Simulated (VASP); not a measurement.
# Si (Imma) in VASP: relaxation of the atoms with PBEsol

Aim: the relaxation of the atoms of Si with PBEsol.

All numbers are computed with VASP 6.6.1; they aren't measurements. Logs are shortened: lines on timing, memory, paths and dates and some standing lists are left out, and cuts for length are marked.

## (1) The cell of the first run

The structure is orthorhombic, space group Imma (No. 74). The conventional cell has a = 3.804 Å, b = 3.845 Å, c = 5.453 Å, α = 90.00°, β = 90.00°, γ = 90.00°. Si (site symmetry mm2) has 4 Si at 2.34 to 2.35 Å within 3.1 Å.

## (2) Relaxation of the atoms, PBEsol (strained cell)

INCAR reads:

```
SYSTEM = Si
PREC = Accurate
ENCUT = 450
EDIFF = 1E-7
ISMEAR = 0
SIGMA = 0.02
LREAL = .False.
LASPH = .True.
NELM = 120
ALGO = Normal
ISIF = 2
LWAVE = .False.
LCHARG = .False.
GGA = PS
IBRION = 2
NSW = 60
EDIFFG = -0.002
GGA_COMPAT = .False.
NELMIN = 4
```

KPOINTS reads:

```
Automatic mesh
0
Gamma
  10 10 10
  0 0 0
```

POSCAR reads:

```
Si
1.0
   -0.0145234382      2.7040876571      2.7267395131
    2.7040876571     -0.0145234382      2.7267395131
    2.6895642189      2.6895642189      0.0000000000
Si
2
Direct
   -0.0007399664     -0.0007399664      0.0007399664
    0.2507399664      0.2507399664      0.2492600336
```

Potentials or basis: VASP PAW PBE potentials, release 64 (Si).

The run is started by

```bash
> cat potpaw_PBE.64/Si/POTCAR > POTCAR
> mpirun -np 1 vasp_std > vasp.out
```

OUTCAR:

```text
SYSTEM = Si
   PREC = Accurate
   ENCUT = 450
   EDIFF = 1E-7
   ISMEAR = 0
   LREAL = .False.
   LASPH = .True.
   NELM = 120
   ISIF = 2
   GGA = PS
   IBRION = 2
   NSW = 60
   EDIFFG = -0.002
   NELMIN = 4

 ion  position               nearest neighbor table
   1  0.999  0.999  0.001-   2 2.34   2 2.34   2 2.35   2 2.35
   2  0.251  0.251  0.249-   1 2.34   1 2.34   1 2.35   1 2.35

  LATTYP: Found a body centered orthorhombic cell.
 ALAT       =     3.8036181952
 B/A-ratio  =     1.0107998449
 C/A-ratio  =     1.4337608946

  Lattice vectors:

 A1 = (   0.0145234382,  -2.7040876571,  -2.7267395131)
 A2 = (  -0.0145234382,   2.7040876571,  -2.7267395131)
 A3 = (   2.7040876571,  -0.0145234382,   2.7267395131)

Analysis of symmetry for initial positions (statically):
=====================================================================
 Subroutine PRICEL returns:
 Original cell was already a primitive cell.

 Routine SETGRP: Setting up the symmetry group for a
 body centered orthorhombic supercell.

 Subroutine GETGRP returns: Found  8 space group operations
 (whereof  4 operations were pure point group operations)
 out of a pool of  8 trial point group operations.

The static configuration has the point symmetry C_2v.
 The point group associated with its full space group is D_2h.

Analysis of symmetry for dynamics (positions and initial velocities):
=====================================================================
 Subroutine PRICEL returns:
 Original cell was already a primitive cell.

 Routine SETGRP: Setting up the symmetry group for a
 body centered orthorhombic supercell.

 Subroutine GETGRP returns: Found  8 space group operations
 (whereof  4 operations were pure point group operations)
 out of a pool of  8 trial point group operations.

The dynamic configuration has the point symmetry C_2v.
 The point group associated with its full space group is D_2h.

 Subroutine INISYM returns: Found  8 space group operations
 (whereof  4 operations are pure point group operations),
 and found     1 'primitive' translations

----------------------------------------------------------------------------------------

                                     Primitive cell

  volume of cell :      39.8752

  direct lattice vectors                    reciprocal lattice vectors
    -0.014523438  2.704087657  2.726739513    -0.183917443  0.183917443  0.183369184
     2.704087657 -0.014523438  2.726739513     0.183917443 -0.183917443  0.183369184
     2.689564219  2.689564219  0.000000000     0.185903722  0.185903722 -0.183369184

  length of vectors
     3.840235587  3.840235587  3.803618195     0.318238133  0.318238133  0.320538057

  position of ions in fractional coordinates (direct lattice)
     0.999260034  0.999260034  0.000739966
     0.250739966  0.250739966  0.249260034

  ion indices of the primitive-cell ions
   primitive index   ion index
                 1           1
                 2           2

----------------------------------------------------------------------------------------

 KPOINTS: Automatic mesh

Automatic generation of k-mesh.
 Grid dimensions read from file:
 generate k-points for:   10   10   10

 Generating k-lattice:

  Cartesian coordinates                     Fractional coordinates (reciprocal lattice)
    -0.018391744  0.018391744  0.018336918     0.100000000  0.000000000  0.000000000
     0.018391744 -0.018391744  0.018336918     0.000000000  0.100000000  0.000000000
     0.018590372  0.018590372 -0.018336918     0.000000000  0.000000000  0.100000000

  Length of vectors
     0.031823813  0.031823813  0.032053806

  Shift w.r.t. Gamma in fractional coordinates (k-lattice)
     0.000000000  0.000000000  0.000000000

 Subroutine IBZKPT returns following result:
 ===========================================

 Found    171 irreducible k-points:

 Following reciprocal coordinates:
            Coordinates               Weight
  0.000000  0.000000  0.000000      1.000000
  0.100000  0.000000  0.000000      4.000000
  0.200000  0.000000  0.000000      4.000000
  0.300000 -0.000000  0.000000      4.000000
  0.400000 -0.000000  0.000000      4.000000
  0.500000 -0.000000  0.000000      2.000000
[... 16 lines left out ...]
  0.300000  0.300000  0.000000      2.000000
  0.400000  0.300000  0.000000      4.000000
 [... further k-points ...]
   k-points           NKPTS =    171   k-points in BZ     NKDIM =    171   number of bands    NBANDS=      8
   number of dos      NEDOS =    301   number of ions     NIONS =      2
   total plane-waves  NPLWV =  21952
   dimension x,y,z NGX =    28 NGY =   28 NGZ =   28
   dimension x,y,z NGXF=    56 NGYF=   56 NGZF=   56
   ions per type =               2
   NGX,Y,Z   is equivalent  to a cutoff of  12.12, 12.12, 12.24 a.u.
   NGXF,Y,Z  is equivalent  to a cutoff of  24.24, 24.24, 24.48 a.u.
 SYSTEM =  Si
   PREC   = accura    normal or accurate (medium, high low for compatibility)
   ISTART =      0    job   : 0-new  1-cont  2-samecut
   ICHARG =      2    charge: 1-file 2-atom 10-const
   ISPIN  =      1    spin polarized calculation?
   LNONCOLLINEAR =      F non collinear calculations
   LSORBIT =      F    spin-orbit coupling
   LASPH  =      T    aspherical Exc in radial PAW
   ENCUT  =  450.0 eV  33.07 Ry    5.75 a.u.   6.64  6.64  6.58*2*pi/ulx,y,z
   NELM   =    120;   NELMIN=  4; NELMDL= -5     # of ELM steps
   EDIFF  = 0.1E-06   stopping-criterion for ELM
   LREAL  =      F    real-space projection
   EDIFFG = -.2E-02   stopping-criterion for IOM
   NSW    =     60    number of steps for IOM
   IBRION =      2    ionic relax: 0-MD 1-quasi-New 2-CG
   NFREE  =      1    steps in history (QN), initial steepest desc. (CG)
   ISIF   =      2    stress and relaxation
   ISYM   =      2    0-nonsym 1-usesym 2-fastsym
   POTIM  = 0.5000    time-step for ionic-motion
   TEBEG  =    0.0;   TEEND  =   0.0 temperature during run
   PSTRESS=    0.0 pullay stress
   NELECT =       8.0000    total number of electrons
   NUPDOWN=      -1.0000    fix difference up-down
   EMIN   =  10.00;   EMAX   =-10.00  energy-range for DOS
   EFERMI =   0.00;   METHOD = LEGACY
   ISMEAR =     0;   SIGMA  =   0.02  broadening in eV -4-tet -1-fermi 0-gaus
   EFERMI_NEDOS =   21; number of points for ismear=-14 and -15
   IALGO  =     38    algorithm
   IMIX   =      4    mixing-type and parameters
     AMIX     =   0.40;   BMIX     =  1.00
     AMIX_MAG =   1.60;   BMIX_MAG =  1.00
  volume/ion in A,a.u.               =      19.94       134.55
  Fermi-wavevector in a.u.,A,eV,Ry     =   0.958379  1.811074 12.496819  0.918490
  Thomas-Fermi vector in A             =   2.087481
   LORBIT       =      0    0 simple, 1 ext, 2 COOP (PROOUT), +10 PAW based schemes
   GGA     = PS    functional components
   LHFCALC =     F    Hartree Fock is set to
   AEXX    =    0.0000 exact exchange contribution
   IVDW    =     0    specifies the selected vdW correction
   LEPSILON=     F    determine dielectric tensor
   LRPA    =     F    only Hartree local field effects (RPA)
 conjugate gradient relaxation of ions
 non-spin polarized calculation
 Gauss-broadening in eV      SIGMA  =   0.02
  energy-cutoff  :      450.00
  volume of cell :       39.88
 maximum number of plane-waves:       889
   NGX = 13   NGY = 13   NGZ = 13

 number of electron       8.0000001 magnetization

 Free energy of the ion-electron system (eV)
  ---------------------------------------------------
  ext. energy  EPLUGINS =         0.00000000
  ---------------------------------------------------
  free energy    TOTEN  =       -11.49067057 eV

  energy without entropy =      -11.49067057  energy(sigma->0) =      -11.49067057

 E-fermi :   6.0349     XC(G=0):  -9.5696

 val. band max:        5.9066481035   @ k =   0.0000   0.0000   0.0000
 cond. band min:       6.2670714108   @ k =   0.4000  -0.0000   0.4000
 fundamental gap:      0.3604233072
 Fermi energy:         6.0349303352

 k-point     1 :       0.0000    0.0000    0.0000
  band No.  band energies     occupation
      1      -6.1866      2.00000
      2       5.7922      2.00000
      3       5.7995      2.00000
      4       5.9066      2.00000
      5       8.2820      0.00000
      6       8.3572      0.00000
      7       8.4032      0.00000
      8       9.2177      0.00000

 k-point     2 :       0.1000    0.0000    0.0000
  band No.  band energies     occupation
      1      -6.0558      2.00000
      2       4.6312      2.00000
      3       5.5956      2.00000
      4       5.7077      2.00000
      5       8.3680      0.00000
      6       8.6482      0.00000
      7       8.6964      0.00000
      8      10.0843      0.00000

 k-point     3 :       0.2000    0.0000    0.0000
  band No.  band energies     occupation
      1      -5.6696      2.00000
      2       2.7568      2.00000
      3       5.2143      2.00000
      4       5.3283      2.00000
      5       8.0402      0.00000
      6       9.1368      0.00000
      7       9.2060      0.00000
      8      11.8373      0.00000

 k-point     4 :       0.3000   -0.0000    0.0000
  band No.  band energies     occupation
      1      -5.0543      2.00000
      2       0.9659      2.00000
      3       4.8796      2.00000
      4       4.9965      2.00000
      5       7.6821      0.00000
      6       9.2882      0.00000
      7       9.3791      0.00000
      8      13.2973      0.00000

 k-point     5 :       0.4000   -0.0000    0.0000
  band No.  band energies     occupation
      1      -4.3064      2.00000
      2      -0.5130      2.00000
      3       4.6676      2.00000
      4       4.7869      2.00000
      5       7.4437      0.00000
      6       9.1590      0.00000
      7       9.2624      0.00000
      8      13.5127      0.00000

 k-point     6 :       0.5000   -0.0000    0.0000
  band No.  band energies     occupation
      1      -3.8531      2.00000
      2      -1.2134      2.00000
      3       4.5961      2.00000
      4       4.7163      2.00000
      5       7.3618      0.00000
      6       9.0801      0.00000
      7       9.1865      0.00000
      8      13.3938      0.00000

 k-point     7 :       0.1000    0.1000    0.0000
  band No.  band energies     occupation
      1      -6.0122      2.00000
      2       4.8574      2.00000
      3       5.2072      2.00000
      4       5.3271      2.00000
      5       7.9787      0.00000
      6       9.0946      0.00000
      7       9.1957      0.00000
      8      10.0287      0.00000
[... 133 lines left out ...]
 k-point    20 :      -0.4000    0.2000    0.0000
  band No.  band energies     occupation
      1      -3.4652      2.00000
      2      -0.9318      2.00000
      3       2.3138      2.00000
      4       4.2007      2.00000
      5       7.9071      0.00000
      6      10.3765      0.00000
      7      10.6408      0.00000
      8      13.2637      0.00000

 k-point    21 :      -0.3000    0.2000    0.0000
  band No.  band energies     occupation
      1      -4.1197      2.00000
      2       0.0626      2.00000
      3       2.2816      2.00000
      4       4.5985      2.00000
      5       8.3220      0.00000
      6      10.3665      0.00000
      7      10.3818      0.00000
      8      12.5418      0.00000

 k-point    22 :      -0.2000    0.2000    0.0000
  band No.  band energies     occupation
      1      -4.8379      2.00000
      2       1.3092      2.00000
      3       2.7279      2.00000
      4       5.0687      2.00000
      5       8.7807      0.00000
      6       9.8279      0.00000
      7      10.0792      0.00000
      8      11.5494      0.00000

 k-point    23 :       0.3000    0.3000    0.0000
  band No.  band energies     occupation
      1      -4.6401      2.00000
      2       1.3704      2.00000
      3       3.5418      2.00000
      4       3.6811      2.00000
      5       6.6310      0.00000
      6       8.1337      0.00000
      7      12.4454      0.00000
      8      12.4760      0.00000

 k-point    24 :       0.4000    0.3000    0.0000
  band No.  band energies     occupation
      1      -4.0275      2.00000
      2       0.3600      2.00000
      3       2.9053      2.00000
      4       3.4782      2.00000
      5       6.8530      0.00000
      6       7.9427      0.00000
      7      12.7519      0.00000
      8      12.8980      0.00000

 [... further k-points ...]

------------------------ aborting loop because EDIFF is reached ----------------------------------------

  FORCE on cell =-STRESS in cart. coord.  units (eV):
  Direction    XX          YY          ZZ          XY          YZ          ZX
  --------------------------------------------------------------------------------------
  -------------------------------------------------------------------------------------
  Total        0.2297607      0.2297607      0.0293687      0.1996010      0.0000000      0.0000000
  in kB        9.2317407      9.2317407      1.1800271      8.0199308      0.0000000      0.0000000
  external PRESSURE =       6.5478362 kB  Pullay stress =       0.0000000 kB

 VOLUME and BASIS-vectors are now :
 -----------------------------------------------------------------------------
  energy-cutoff  :      450.00
  volume of cell :       39.88
      direct lattice vectors                 reciprocal lattice vectors
    -0.014523438  2.704087657  2.726739513    -0.183917443  0.183917443  0.183369184
     2.704087657 -0.014523438  2.726739513     0.183917443 -0.183917443  0.183369184
     2.689564219  2.689564219  0.000000000     0.185903722  0.185903722 -0.183369184

 POSITION                                       TOTAL-FORCE (eV/Angst)
 -----------------------------------------------------------------------------------
      2.68956      2.68956      5.44944         0.000000      0.000000      0.001122
      1.34478      1.34478      1.36741         0.000000      0.000000     -0.001122
 -----------------------------------------------------------------------------------
    total drift:                               -0.000000     -0.000000     -0.000000

  FREE ENERGIE OF THE ION-ELECTRON SYSTEM (eV)
  ---------------------------------------------------
  free  energy   TOTEN  =       -11.4906705681 eV

  energy  without entropy=      -11.4906705681  energy(sigma->0) =      -11.49067057

 reached required accuracy - stopping structural energy minimisation
```

Wall time 41 s (1 thread of Oxide Virtual Turin-like, shared host); peak memory 0.14 GiB.

What came out:

- Free energy: -11.4907 eV
- Pressure after relaxing: 0.7 GPa
- Band gap on the k mesh: 0.36 eV (least direct gap 2.38 eV)

Final structure:
```yaml
crystal:
  lattice:
    - [-0.01452, 2.70409, 2.72674]
    - [2.70409, -0.01452, 2.72674]
    - [2.68956, 2.68956, 0.00000]
  atoms:
    - { symbol: Si, position: [0.99926, 0.99926, 0.00074] }
    - { symbol: Si, position: [0.25074, 0.25074, 0.24926] }
```

Caveat: the cell differs from its parent crystal (strained cell); the PAW data sets were made with another functional, which shifts forces and pressure a little. A k mesh can miss the band edges.
